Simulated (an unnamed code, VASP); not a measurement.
## One calculation of BiRh, two programs

File INCAR:

```
SYSTEM = BiRh
  PREC = Accurate
  ENCUT = 460
  EDIFF = 1E-8
  ISMEAR = -1
  SIGMA = 0.03
  LREAL = .False.
  LASPH = .True.
  NELM = 120
  ALGO = Normal
  ISIF = 2
  LWAVE = .False.
  LCHARG = .False.
  GGA = CA
  LEFG = .True.
  NBANDS = 40
  GGA_COMPAT = .False.
```

Contents of KPOINTS:

```
regular mesh
0
Gamma
  12 12 7
  0 0 0
```

POSCAR

```
BiRh
1.0
    4.1076022964      0.0000000000      0.0000000000
   -2.0538011482      3.5572879373      0.0000000000
    0.0000000000      0.0000000000      5.6818140917
Bi Rh
2 2
Direct
    0.3333333333      0.6666666667      0.2500000000
    0.6666666667      0.3333333333      0.7500000000
    0.0000000000      0.0000000000      0.0000000000
    0.0000000000      0.0000000000      0.5000000000
```

Input for the unnamed code:

```yaml
crystal:
  lattice:
    - [4.1076022964, 0.0, 0.0]
    - [-2.0538011482, 3.5572879373, 0.0]
    - [0.0, 0.0, 5.6818140917]
  atoms:
    - { symbol: Bi, position: [0.3333333333, 0.6666666667, 0.25] }
    - { symbol: Bi, position: [0.6666666667, 0.3333333333, 0.75] }
    - { symbol: Rh, position: [0.0, 0.0, 0.0] }
    - { symbol: Rh, position: [0.0, 0.0, 0.5] }
kpoints:
  mp_grid: { grid: [12, 12, 7] }
scf:
  occupations: { method: fermi_dirac, width: 0.03 }
hamiltonian:
  xc: lda
  pseudopotentials: { kind: paw }
output:
  forces: true
  stress: true
  eigenvalues: true
  efg: { contact_densities: true }
```

Alike in both runs: task electric field gradients; functional LDA; k mesh 12 × 12 × 7; occupations fermi-dirac, width 0.03 eV; no spin polarisation.

```csv
,VASP,unnamed code
version,VASP 6.6.1,unnamed code
potentials or method,"VASP PAW LDA potentials, release 64 (Bi_d, Rh_sv_GW)","PAW with the unnamed code's default frozen-core files, scalar-relativistic"
plane-wave cutoff (eV),460,420
valence electrons in the cell,64,64
```

|  | VASP | unnamed code | unnamed code less VASP |
| --- | --- | --- | --- |
| size of Vzz on the site where it differs most (V/Å²) | 31.7 | 24.4 | -7.33 |

LDA's correlation is that of Perdew and Zunger in VASP and of Perdew and Wang (1992) in the unnamed code.

Spin-orbit coupling is off throughout.

Run times:

|  | unnamed code | VASP |
| --- | --- | --- |
| wall time | 13 s | not given |
| run on | 1 thread | 1 core |
| processor | Arm Neoverse V2 | Intel Xeon 6975P-C (Granite Rapids) |
| launch command | `dft run input.yaml --threads 1 --pin off --max-ram 4096MiB --backend cpu --events-out ev --progress --plain --runs-dir out` | `mpirun -np 1 vasp_std > vasp.out` |

Each run was timed once on a host shared with other jobs, which can slow it. A time includes anything else that the run computed. The unnamed code was a development build.
